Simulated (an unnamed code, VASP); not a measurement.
## Two plane-wave programs on Cu3Mo2

INCAR

```
ALGO     = Fast           # electronic algorithm
EDIFF    = 1E-6           # SCF threshold, eV
EDIFFG   = -0.08          # ionic threshold
ENCUT    = 600            # plane-wave cutoff, eV
GGA      = PE             # functional
IBRION   = 2              # ionic algorithm
ISIF     = 3              # what is computed and relaxed
ISMEAR   = 0              # smearing method
LASPH    = T              # aspherical terms in the spheres
LCHARG   = F              # write CHGCAR
LREAL    = F              # projectors in reciprocal space
LWAVE    = F              # write WAVECAR
NELM     = 60             # most SCF steps
NSW      = 36             # ionic steps
PREC     = Accurate       # precision mode
SIGMA    = 0.2            # smearing width, eV
```

Contents of KPOINTS:

```
k-points
0
Gamma
  6 6 1
```

POSCAR

```
Cu3Mo2
1.0
    1.5250000000     -2.1550000000      0.0000000000
    1.5250000000      2.1550000000      0.0000000000
    0.0000000000      0.0000000000     21.5700000000
Cu Mo
6 4
Direct
    0.2500000000      0.7500000000      0.0500000000
    0.7500000000      0.2500000000      0.1500000000
    0.2500000000      0.7500000000      0.2500000000
    0.7500000000      0.2500000000      0.9500000000
    0.7500000000      0.2500000000      0.7500000000
    0.2500000000      0.7500000000      0.8500000000
    0.2500000000      0.7500000000      0.4500000000
    0.7500000000      0.2500000000      0.3500000000
    0.7500000000      0.2500000000      0.5500000000
    0.2500000000      0.7500000000      0.6500000000
```

Input for the unnamed code:

```yaml
crystal:
  lattice:
    - [1.525, -2.155, 0.0]
    - [1.525, 2.155, 0.0]
    - [0.0, 0.0, 21.57]
  atoms:
    - { symbol: Cu, position: [0.25, 0.75, 0.05] }
    - { symbol: Cu, position: [0.75, 0.25, 0.15] }
    - { symbol: Cu, position: [0.25, 0.75, 0.25] }
    - { symbol: Cu, position: [0.75, 0.25, 0.95] }
    - { symbol: Cu, position: [0.75, 0.25, 0.75] }
    - { symbol: Cu, position: [0.25, 0.75, 0.85] }
    - { symbol: Mo, position: [0.25, 0.75, 0.45] }
    - { symbol: Mo, position: [0.75, 0.25, 0.35] }
    - { symbol: Mo, position: [0.75, 0.25, 0.55] }
    - { symbol: Mo, position: [0.25, 0.75, 0.65] }
basis:
  ecutwfc: 420
kpoints:
  mp_grid: { grid: [6, 6, 1] }
hamiltonian:
  xc: pbe
scf:
  occupations: { method: gaussian, width: 0.2 }
  lower_state_search: "off"
output:
  forces: true
  stress: true
  eigenvalues: true
relax:
  adjacent_minimum: "off"
  f_tol: 0.08
  max_steps: 16
  cell: { stress_tol: 0.8 }
```

Alike in both runs: task relaxation of cell and atoms; functional PBE; k mesh 6 × 6 × 1; occupations gaussian, width 0.2 eV; no spin polarisation.

```csv
,VASP,unnamed code
version,VASP 6.6.1,unnamed code
potentials or method,"VASP PAW PBE potentials, release 64 (Cu, Mo_sv)","scalar-relativistic, plane waves, PAW"
plane-wave cutoff (eV),600,420
valence electrons in the cell,122,170
```

```tsv
	VASP	unnamed code	unnamed code less VASP
gap on the k mesh at the Fermi level, each at its own relaxed structure (eV)	none	none	-
relaxed volume (Å³/atom)	13.67	13.66	-0.015
relaxed length of the cell vector where the two differ most in proportion (Å)	20.489	20.527	+0.0383
```

A gap of «none» marks a metal or a gap that the smearing closes. VASP's potentials hold 122 valence electrons a cell and the unnamed code's 170, so a difference there can come from the potentials and not from the codes.

The k mesh is coarse, so the values compare programs but aren't converged.

How long it took:

- unnamed code: 95 s of wall time on 1 thread of an Intel Xeon Platinum 8259CL (Skylake/Cascade Lake), started by `dft run input.yaml --threads 1 --pin off --max-ram 2560MiB --backend cpu --events-out ev --progress --plain --runs-dir out`.

Each time is that of a single run on a host shared with other jobs, which can slow it. The unnamed code's time covers its whole relaxation, of 7 steps. The unnamed code was a development build. These times show the scale of the cost.
